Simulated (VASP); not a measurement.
Here is a VASP 6.6.1 calculation.

INCAR

```
SYSTEM = MnRhCl
ALGO     = Normal         ! electronic algorithm
EDIFF    = 1E-6           ! SCF threshold, eV
ENCUT    = 520            ! plane-wave cutoff, eV
ISIF     = 2              ! what is computed and relaxed
ISMEAR   = -1             ! smearing method
LASPH    = .True.         ! aspherical terms in the spheres
LCHARG   = .False.        ! write CHGCAR
LREAL    = .False.        ! projectors in reciprocal space
LWAVE    = .False.        ! write WAVECAR
NBANDS   = 44             ! bands
NELM     = 80             ! most SCF steps
PREC     = Accurate       ! precision mode
SIGMA    = 0.1            ! smearing width, eV
```

The input KPOINTS:

```
k-points
0
Gamma
  5 5 3
  0 0 0
```

File POSCAR:

```
MnRhCl
1.0
    4.0050990000      0.0000000000      0.0000000000
    0.0000000000      4.0050990000      0.0000000000
    0.0000000000      0.0000000000      6.5973840000
Cl Mn Rh
2 2 2
Direct
    0.2500000000      0.2500000000      0.6526000000
    0.7500000000      0.7500000000      0.3474000000
    0.2500000000      0.2500000000      0.2091000000
    0.7500000000      0.7500000000      0.7909000000
    0.7500000000      0.2500000000      0.0000000000
    0.2500000000      0.7500000000      0.0000000000
```

Potentials or basis: VASP PAW LDA potentials, release 64 (Cl, Mn_pv, Rh_pv).

Launch:

```sh
$ cat potpaw_LDA.64/Cl/POTCAR potpaw_LDA.64/Mn_pv/POTCAR potpaw_LDA.64/Rh_pv/POTCAR > POTCAR
$ mpirun -np 1 vasp_std > vasp.out
```

Task: Estimate the band gap on the k mesh.

Result: Zero (band 35 reaches 6.38 eV, above the bottom of band 36 at 6.25 eV).

Task: Estimate the pressure.

Result: -12.8 GPa.

Task: Predict the largest force.

Result: 0.875 eV/Å.

Forces on the atoms (eV/Å):
```
Cl   0.000  0.000 -0.875
Cl   0.000  0.000  0.875
Mn   0.000  0.000 -0.680
Mn   0.000  0.000  0.680
Rh   0.000  0.000  0.000
Rh   0.000  0.000  0.000
```

Caveat: the run has no spin polarisation. Spin polarisation is off, so any magnetic state and its effect on volume and gap are missing.

The LDA single point behind this (6 atoms in its input) needed 88 s on one MPI rank of Intel Xeon Platinum 8488C (Sapphire Rapids). The host was shared with other jobs.
